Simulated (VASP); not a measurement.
# Al2SiF2 (I4/mmm) in VASP: a series of runs

Runs on Al2SiF2. Level: PBE. Tasks: single point, relaxation of cell and atoms.

All numbers are computed with VASP 6.6.1; they aren't measurements. Logs are shortened: lines on timing, memory, paths and dates and some standing lists are left out, and cuts for length are marked.

### Step 1. The cell of the first run

It takes space group I4/mmm (No. 139, tetragonal). The conventional cell has a = 3.312 Å, b = 3.312 Å, c = 11.490 Å, α = 90.00°, β = 90.00°, γ = 90.00°. Within 2.9 Å of Al (site symmetry 4mm) lie 4 F at 2.19 Å and 4 Si at 2.75 Å and 1 Al at 2.89 Å. Si (site symmetry 4/mmm) has 8 Al at 2.75 Å and 4 Si at 3.31 Å and 8 F at 3.32 Å within 3.6 Å. Within 2.9 Å of F (site symmetry -4m2) lie 4 Al at 2.19 Å and 4 F at 2.34 Å.

### Step 2. Single point, PBE

Input file INCAR:

```
SYSTEM = Al2SiF2
ALGO = Normal ; EDIFF = 1E-6
ENCUT = 600 ; GGA = PE
GGA_COMPAT = .False. ; ISIF = 2
ISMEAR = 0 ; LASPH = .True.
LCHARG = .False. ; LREAL = .False.
LWAVE = .False. ; NBANDS = 20
NELM = 120 ; PREC = Accurate
SIGMA = 0.15
```

Input file KPOINTS:

```
k-points
0
Gamma
  5 5 5
  0 0 0
```

Input file POSCAR:

```
Al2SiF2
1.0
   -1.6558764136      1.6558764136      5.7449509669
    1.6558764136     -1.6558764136      5.7449509669
    1.6558764136      1.6558764136     -5.7449509669
Al Si F
2 1 2
Direct
    0.3743011556      0.3743011556      0.0000000000
    0.6256988444      0.6256988444      0.0000000000
    0.0000000000      0.0000000000      0.0000000000
    0.7500000000      0.2500000000      0.5000000000
    0.2500000000      0.7500000000      0.5000000000
```

Potentials or basis: VASP PAW PBE potentials, release 64 (Al, Si, F).

Started as:

```sh
cat potpaw_PBE.64/Al/POTCAR potpaw_PBE.64/Si/POTCAR potpaw_PBE.64/F/POTCAR > POTCAR
mpirun -np 1 vasp_std > vasp.out
```

OUTCAR:

```text
SYSTEM = Al2SiF2
   EDIFF = 1E-6
   ENCUT = 600
   GGA = PE
   ISIF = 2
   ISMEAR = 0
   LASPH = .True.
   LREAL = .False.
   NELM = 120
   PREC = Accurate

 ion  position               nearest neighbor table
   1  0.374  0.374  0.000-   5 2.19   4 2.19   4 2.19   5 2.19   3 2.75   3 2.75   3 2.75   3 2.75
                             2 2.89
   2  0.626  0.626  0.000-   5 2.19   4 2.19   4 2.19   5 2.19   3 2.75   3 2.75   3 2.75   3 2.75
                             1 2.89
   3  0.000  0.000  0.000-   2 2.75   2 2.75   2 2.75   1 2.75   2 2.75   1 2.75   1 2.75   1 2.75

   4  0.750  0.250  0.500-   1 2.19   2 2.19   1 2.19   2 2.19
   5  0.250  0.750  0.500-   1 2.19   2 2.19   1 2.19   2 2.19

  LATTYP: Found a body centered tetragonal cell.
 ALAT       =     3.3117528272
 C/A-ratio  =     3.4694322111

  Lattice vectors:

 A1 = (  -1.6558764136,   1.6558764136,   5.7449509669)
 A2 = (   1.6558764136,  -1.6558764136,   5.7449509669)
 A3 = (   1.6558764136,   1.6558764136,  -5.7449509669)

Analysis of symmetry for initial positions (statically):
=====================================================================
 Subroutine PRICEL returns:
 Original cell was already a primitive cell.

 Routine SETGRP: Setting up the symmetry group for a
 body centered tetragonal supercell.

 Subroutine GETGRP returns: Found 16 space group operations
 (whereof 16 operations were pure point group operations)
 out of a pool of 16 trial point group operations.

The static configuration has the point symmetry D_4h.

Analysis of symmetry for dynamics (positions and initial velocities):
=====================================================================
 Subroutine PRICEL returns:
 Original cell was already a primitive cell.

 Routine SETGRP: Setting up the symmetry group for a
 body centered tetragonal supercell.

 Subroutine GETGRP returns: Found 16 space group operations
 (whereof 16 operations were pure point group operations)
 out of a pool of 16 trial point group operations.

The dynamic configuration has the point symmetry D_4h.

 Subroutine INISYM returns: Found 16 space group operations
 (whereof 16 operations are pure point group operations),
 and found     1 'primitive' translations

----------------------------------------------------------------------------------------

                                     Primitive cell

  volume of cell :      63.0089

  direct lattice vectors                    reciprocal lattice vectors
    -1.655876414  1.655876414  5.744950967     0.000000000  0.301954902  0.087032945
     1.655876414 -1.655876414  5.744950967     0.301954902  0.000000000  0.087032945
     1.655876414  1.655876414 -5.744950967     0.301954902  0.301954902  0.000000000

  length of vectors
     6.203895148  6.203895148  6.203895148     0.314247508  0.314247508  0.427028717

  position of ions in fractional coordinates (direct lattice)
     0.374301156  0.374301156  0.000000000
     0.625698844  0.625698844  0.000000000
     0.000000000  0.000000000  0.000000000
     0.750000000  0.250000000  0.500000000
     0.250000000  0.750000000  0.500000000

  ion indices of the primitive-cell ions
   primitive index   ion index
                 1           1
                 2           2
                 3           3
                 4           4
                 5           5

----------------------------------------------------------------------------------------

 KPOINTS: k-points

Automatic generation of k-mesh.
 Grid dimensions read from file:
 generate k-points for:    5    5    5

 Generating k-lattice:

  Cartesian coordinates                     Fractional coordinates (reciprocal lattice)
     0.000000000  0.060390980  0.017406589     0.200000000 -0.000000000  0.000000000
     0.060390980  0.000000000  0.017406589    -0.000000000  0.200000000  0.000000000
     0.060390980  0.060390980  0.000000000     0.000000000  0.000000000  0.200000000

  Length of vectors
     0.062849502  0.062849502  0.085405743

  Shift w.r.t. Gamma in fractional coordinates (k-lattice)
     0.000000000  0.000000000  0.000000000

 Subroutine IBZKPT returns following result:
 ===========================================

 Found     18 irreducible k-points:

 Following reciprocal coordinates:
            Coordinates               Weight
  0.000000  0.000000  0.000000      1.000000
  0.200000 -0.000000  0.000000      8.000000
  0.400000  0.000000  0.000000      8.000000
  0.200000  0.200000  0.000000      8.000000
  0.400000  0.200000  0.000000     16.000000
 -0.400000  0.200000  0.000000     16.000000
[... 10 lines left out ...]
 -0.400000  0.400000  0.400000      4.000000
 -0.400000 -0.400000  0.400000      2.000000
   k-points           NKPTS =     18   k-points in BZ     NKDIM =     18   number of bands    NBANDS=     20
   number of dos      NEDOS =    301   number of ions     NIONS =      5
   total plane-waves  NPLWV = 125000
   dimension x,y,z NGX =    50 NGY =   50 NGZ =   50
   dimension x,y,z NGXF=   100 NGYF=  100 NGZF=  100
   ions per type =               2   1   2
   NGX,Y,Z   is equivalent  to a cutoff of  13.40, 13.40, 13.40 a.u.
   NGXF,Y,Z  is equivalent  to a cutoff of  26.80, 26.80, 26.80 a.u.
 SYSTEM =  Al2SiF2
   PREC   = accura    normal or accurate (medium, high low for compatibility)
   ISTART =      0    job   : 0-new  1-cont  2-samecut
   ICHARG =      2    charge: 1-file 2-atom 10-const
   ISPIN  =      1    spin polarized calculation?
   LNONCOLLINEAR =      F non collinear calculations
   LSORBIT =      F    spin-orbit coupling
   LASPH  =      T    aspherical Exc in radial PAW
   ENCUT  =  600.0 eV  44.10 Ry    6.64 a.u.  12.39 12.39 12.39*2*pi/ulx,y,z
   NELM   =    120;   NELMIN=  2; NELMDL= -5     # of ELM steps
   EDIFF  = 0.1E-05   stopping-criterion for ELM
   LREAL  =      F    real-space projection
   EDIFFG = 0.1E-04   stopping-criterion for IOM
   NSW    =      0    number of steps for IOM
   IBRION =     -1    ionic relax: 0-MD 1-quasi-New 2-CG
   NFREE  =      0    steps in history (QN), initial steepest desc. (CG)
   ISIF   =      2    stress and relaxation
   ISYM   =      2    0-nonsym 1-usesym 2-fastsym
   POTIM  = 0.5000    time-step for ionic-motion
   TEBEG  =    0.0;   TEEND  =   0.0 temperature during run
   PSTRESS=    0.0 pullay stress
   NELECT =      24.0000    total number of electrons
   NUPDOWN=      -1.0000    fix difference up-down
   EMIN   =  10.00;   EMAX   =-10.00  energy-range for DOS
   EFERMI =   0.00;   METHOD = LEGACY
   ISMEAR =     0;   SIGMA  =   0.15  broadening in eV -4-tet -1-fermi 0-gaus
   EFERMI_NEDOS =   21; number of points for ismear=-14 and -15
   IALGO  =     38    algorithm
   IMIX   =      4    mixing-type and parameters
     AMIX     =   0.40;   BMIX     =  1.00
     AMIX_MAG =   1.60;   BMIX_MAG =  1.00
  volume/ion in A,a.u.               =      12.60        85.04
  Fermi-wavevector in a.u.,A,eV,Ry     =   1.186710  2.242556 19.160814  1.408280
  Thomas-Fermi vector in A             =   2.322877
   LORBIT       =      0    0 simple, 1 ext, 2 COOP (PROOUT), +10 PAW based schemes
   GGA     = PE    functional components
   LHFCALC =     F    Hartree Fock is set to
   AEXX    =    0.0000 exact exchange contribution
   IVDW    =     0    specifies the selected vdW correction
   LEPSILON=     F    determine dielectric tensor
   LRPA    =     F    only Hartree local field effects (RPA)
 non-spin polarized calculation
 Gauss-broadening in eV      SIGMA  =   0.15
  energy-cutoff  :      600.00
  volume of cell :       63.01
 maximum number of plane-waves:      2155
 NGX is ok and might be reduce to    50

 number of electron      24.0000000 magnetization

 Free energy of the ion-electron system (eV)
  ---------------------------------------------------
  ext. energy  EPLUGINS =         0.00000000
  ---------------------------------------------------
  free energy    TOTEN  =       -22.83482902 eV

  energy without entropy =      -22.81541745  energy(sigma->0) =      -22.82512323

 E-fermi :   7.8814     XC(G=0): -10.6230

 val. band max:        7.8767377855   @ k =  -0.4000   0.2000   0.0000
 cond. band min:       7.9922590146   @ k =  -0.4000   0.4000   0.2000
 fundamental gap:      0.1155212292
 Fermi energy:         7.8813856141

 k-point     1 :       0.0000    0.0000    0.0000
  band No.  band energies     occupation
      1     -19.0455      2.00000
      2     -17.1912      2.00000
      3      -3.0185      2.00000
      4      -2.3753      2.00000
      5      -0.9196      2.00000
      6      -0.9196      2.00000
[... 12 lines left out ...]
     19      16.0883      0.00000
     20      16.6231      0.00000

 k-point     2 :       0.2000   -0.0000    0.0000
  band No.  band energies     occupation
      1     -18.8724      2.00000
      2     -17.3693      2.00000
      3      -2.7604      2.00000
      4      -1.7750      2.00000
      5      -0.8678      2.00000
      6      -0.6596      2.00000
[... 12 lines left out ...]
     19      15.7052      0.00000
     20      16.0953      0.00000

 k-point     3 :       0.4000    0.0000    0.0000
  band No.  band energies     occupation
      1     -18.4134      2.00000
      2     -17.8375      2.00000
      3      -1.8192      2.00000
      4      -0.7413      2.00000
      5      -0.4471      2.00000
      6      -0.3222      2.00000
[... 12 lines left out ...]
     19      15.3663      0.00000
     20      15.5675      0.00000

 k-point     4 :       0.2000    0.2000    0.0000
  band No.  band energies     occupation
      1     -18.7214      2.00000
      2     -17.5000      2.00000
      3      -2.6288      2.00000
      4      -1.5372      2.00000
      5      -0.9426      2.00000
      6       0.2130      2.00000
[... 291 lines left out ...]
 k-point    17 :      -0.4000    0.4000    0.4000
  band No.  band energies     occupation
      1     -18.8715      2.00000
      2     -17.3694      2.00000
      3      -3.4724      2.00000
      4      -0.9208      2.00000
      5      -0.6631      2.00000
      6      -0.0159      2.00000
[... 12 lines left out ...]
     19      15.6713      0.00000
     20      16.2371      0.00000

 k-point    18 :      -0.4000   -0.4000    0.4000
  band No.  band energies     occupation
      1     -19.0444      2.00000
      2     -17.1913      2.00000
      3      -3.8884      2.00000
      4      -0.9232      2.00000
      5      -0.9232      2.00000
      6      -0.5307      2.00000
[... 12 lines left out ...]
     19      14.6286      0.00000
     20      16.4201      0.00000

------------------------ aborting loop because EDIFF is reached ----------------------------------------

  FORCE on cell =-STRESS in cart. coord.  units (eV):
  Direction    XX          YY          ZZ          XY          YZ          ZX
  --------------------------------------------------------------------------------------
  -------------------------------------------------------------------------------------
  Total       -0.0115385     -0.0115385     -0.0165682      0.0000000      0.0000000      0.0000000
  in kB       -0.2933974     -0.2933974     -0.4212913      0.0000000      0.0000000      0.0000000
  external PRESSURE =      -0.3360287 kB  Pullay stress =       0.0000000 kB

 VOLUME and BASIS-vectors are now :
 -----------------------------------------------------------------------------
  energy-cutoff  :      600.00
  volume of cell :       63.01
      direct lattice vectors                 reciprocal lattice vectors
    -1.655876414  1.655876414  5.744950967     0.000000000  0.301954902  0.087032945
     1.655876414 -1.655876414  5.744950967     0.301954902  0.000000000  0.087032945
     1.655876414  1.655876414 -5.744950967     0.301954902  0.301954902  0.000000000

 POSITION                                       TOTAL-FORCE (eV/Angst)
 -----------------------------------------------------------------------------------
      0.00000      0.00000      4.30068         0.000000      0.000000     -0.014074
      0.00000      0.00000      7.18922         0.000000      0.000000      0.014074
      0.00000      0.00000      0.00000        -0.000000     -0.000000      0.000000
     -0.00000      1.65588      2.87248        -0.000000     -0.000000     -0.000000
      1.65588     -0.00000      2.87248        -0.000000     -0.000000     -0.000000
 -----------------------------------------------------------------------------------
    total drift:                               -0.000000      0.000000      0.000000

  FREE ENERGIE OF THE ION-ELECTRON SYSTEM (eV)
  ---------------------------------------------------
  free  energy   TOTEN  =       -22.8348290202 eV

  energy  without entropy=      -22.8154174451  energy(sigma->0) =      -22.82512323
```

Run time: 89 s. Hardware: 1 thread of Intel Xeon 8481C, shared host; peak memory 0.34 GiB.

What came out:

```yaml
Free_energy: -22.8348 eV
Pressure: 0.0 GPa
Largest_force: 0.014 eV/Å
Band_gap_on_the_k_mesh: zero (bands 12 and 13 overlap by 2.49 eV)
```

Forces on the atoms (eV/Å):
```
Al   0.000  0.000 -0.014
Al   0.000  0.000  0.014
Si   0.000  0.000  0.000
F    0.000  0.000  0.000
F    0.000  0.000  0.000
```

Caveat: the k points lie up to 0.39 Å⁻¹ apart, too coarse for converged energies and pressures of a metal.

[end of part 1 of 2]

The gap in the log of VASP goes by the Fermi energy; the results here count the filled bands.